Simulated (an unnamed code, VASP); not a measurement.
# InGa2As3: VASP beside the unnamed code

```
In Ga As
1.0
     5.96351   -3.44303    0.00000
     5.96351    3.44303    0.00000
     0.00000    0.00000    6.53678
In Ga As
2 4 6
Direct
  0.33333 0.66667 0.00059
  0.66667 0.33333 0.50059
  0.00000 0.33333 0.00059
  0.66667 0.00000 0.00059
  0.00000 0.66667 0.50059
  0.33333 0.00000 0.50059
  0.00000 0.33333 0.37491
  0.33333 0.66667 0.37491
  0.66667 0.00000 0.37491
  0.66667 0.33333 0.87491
  0.00000 0.66667 0.87491
  0.33333 0.00000 0.87491
```

Alike in both runs: task relaxation of cell and atoms; functional PBE; k mesh 3 × 3 × 4; occupations gaussian, width 0.1 eV; no spin polarisation.

|  | VASP | unnamed code |
| --- | --- | --- |
| version | VASP 6.6.1 | unnamed code |
| potentials or method | VASP PAW PBE potentials, release 64 (In_d, Ga_d, As) | scalar-relativistic, plane waves, PAW |
| plane-wave cutoff (eV) | 600 | 420 |
| valence electrons in the cell | 108 | 168 |

```csv
,VASP,unnamed code,unnamed code less VASP
"gap on the k mesh at the Fermi level, each at its own relaxed structure (eV)",none,none,-
relaxed volume (Å³/atom),25.62,25.54,-0.087
relaxed length of the cell vector where the two differ most in proportion (Å),6.843,6.834,-0.0087
```

A gap of «none» marks a metal or a gap that the smearing closes. VASP's potentials hold 108 valence electrons a cell and the unnamed code's 168, so a difference there can come from the potentials and not from the codes.

How long it took:

|  | VASP | unnamed code |
| --- | --- | --- |
| wall time | not given | 102 s |
| run on | 1 core | 4 threads |
| processor | Intel Xeon 6975P-C (Granite Rapids) | Intel Xeon at 2.5 GHz (Skylake/Cascade Lake) |
| launch command | `mpirun -np 1 vasp_std > vasp.out` | `dft run input.yaml --threads 4 --pin off --max-ram 8192MiB --backend cpu --events-out ev --progress --plain --runs-dir out` |

Each time is that of a single run on a host shared with other jobs, which can slow it. The unnamed code's time covers its whole relaxation, of 5 steps. The unnamed code was a development build.
